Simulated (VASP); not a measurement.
Input of a VASP 6.6.1 run:

The input INCAR:

```
SYSTEM = Al17N15
PREC = Accurate
ENCUT = 520
EDIFF = 1E-6
ISMEAR = -1
SIGMA = 0.01
LREAL = Auto
LASPH = .TRUE.
NELM = 120
ALGO = Normal
ISIF = 2
LWAVE = .FALSE.
LCHARG = .FALSE.
GGA = PE
NELECT = 128.0
NBANDS = 85
GGA_COMPAT = .FALSE.
```

File KPOINTS:

```
Automatic mesh
0
Gamma
  1 1 1
  0.25 0.25 0.25
```

Contents of POSCAR:

```
Al17N15
1.0
    6.2595139128      0.0000000578      0.0000000000
   -3.1297570064      5.4208980350      0.0000000000
    0.0000000000      0.0000000000     10.0348065929
Al N
17 15
Direct
    0.3372952071      0.1633032964      0.2554166853
    0.1681751536      0.3334289721      0.5009142599
    0.3309621319      0.1711575963      0.7582773121
    0.1674909975      0.3336953355      1.0100836033
    0.3374613198      0.6732677608      0.2542964100
    0.1985713074      0.8510317668      0.5154363632
    0.3303075537      0.6624549011      0.7576833810
    0.1731612502      0.8366495120      0.9931712293
    0.8277366313      0.1638319872      0.2541071778
    0.6527699097      0.3046917414      0.5152101341
    0.8391161789      0.1713654819      0.7578759407
    0.6640097311      0.3276282735      0.9933148821
    0.8328361004      0.6680010196      0.1868851348
    0.6505461080      0.8508486726      0.5148466796
    0.8337924972      0.6700044173      0.4164435287
    0.8331594576      0.6692042826      0.6699756216
    0.6627437771      0.8382737099      0.9930453461
    0.3348622990      0.1690666318      0.4453643239
    0.1687126310      0.3324417750      0.1976543730
    0.3283779943      0.1722067090      0.9435080962
    0.1676135244      0.3336959515      0.6921523925
    0.3328320849      0.6711654953      0.4434148394
    0.1888792895      0.8418161868      0.1783877466
    0.3270479457      0.6583322959      0.9419981567
    0.1811772664      0.8413744565      0.7082868081
    0.8305519282      0.1682841913      0.4431451645
    0.6587219035      0.3121655521      0.1785552583
    0.8426337730      0.1740504093      0.9422523500
    0.6607985981      0.3209522745      0.7082847030
    0.6572519947      0.8435734587      0.1784095482
    0.8315794124      0.6690925808      0.9708166186
    0.6604519362      0.8414077994      0.7070768901
```

Potentials or basis: VASP PAW PBE potentials, release 64 (Al, N).

Launch:

```sh
$ cat potpaw_PBE.64/Al/POTCAR potpaw_PBE.64/N/POTCAR > POTCAR
$ mpirun -np 1 vasp_std > vasp.out
```

Q: What does it give for the largest force?

A: 0.371 eV/Å.

Forces in eV/Å, atoms in the order of the input:
```
Al   0.123 -0.070 -0.078
Al  -0.323  0.183 -0.005
Al   0.102 -0.064  0.060
Al  -0.127  0.068 -0.001
Al   0.065 -0.062  0.051
Al  -0.078  0.046  0.044
Al   0.120 -0.052 -0.027
Al  -0.137  0.072  0.006
Al   0.097 -0.040  0.053
Al  -0.089  0.041  0.039
Al   0.106 -0.078 -0.025
Al  -0.133  0.080  0.007
Al   0.215 -0.123 -0.001
Al  -0.100  0.049 -0.054
Al   0.031 -0.030 -0.023
Al   0.140 -0.085  0.013
Al  -0.143  0.078 -0.027
N    0.254 -0.172 -0.189
N   -0.119  0.062  0.013
N    0.122 -0.048 -0.165
N   -0.130  0.091  0.001
N    0.176 -0.150  0.088
N   -0.199  0.180  0.028
N    0.206 -0.054  0.073
N   -0.132  0.057 -0.086
N    0.212 -0.045  0.109
N   -0.237  0.078  0.017
N    0.154 -0.152  0.056
N   -0.128  0.095 -0.096
N   -0.163  0.109 -0.017
N    0.278 -0.150 -0.012
N   -0.163  0.084  0.149
```

Caveat: the k points lie up to 0.58 Å⁻¹ apart; the cell carries a net charge on a neutralising background, which shifts energy and pressure.

Run time: the PBE single point behind this (32 atoms in its input) took 7.8 min on one MPI rank of Intel Xeon (Emerald Rapids). The host was shared with other jobs, which can slow a run.
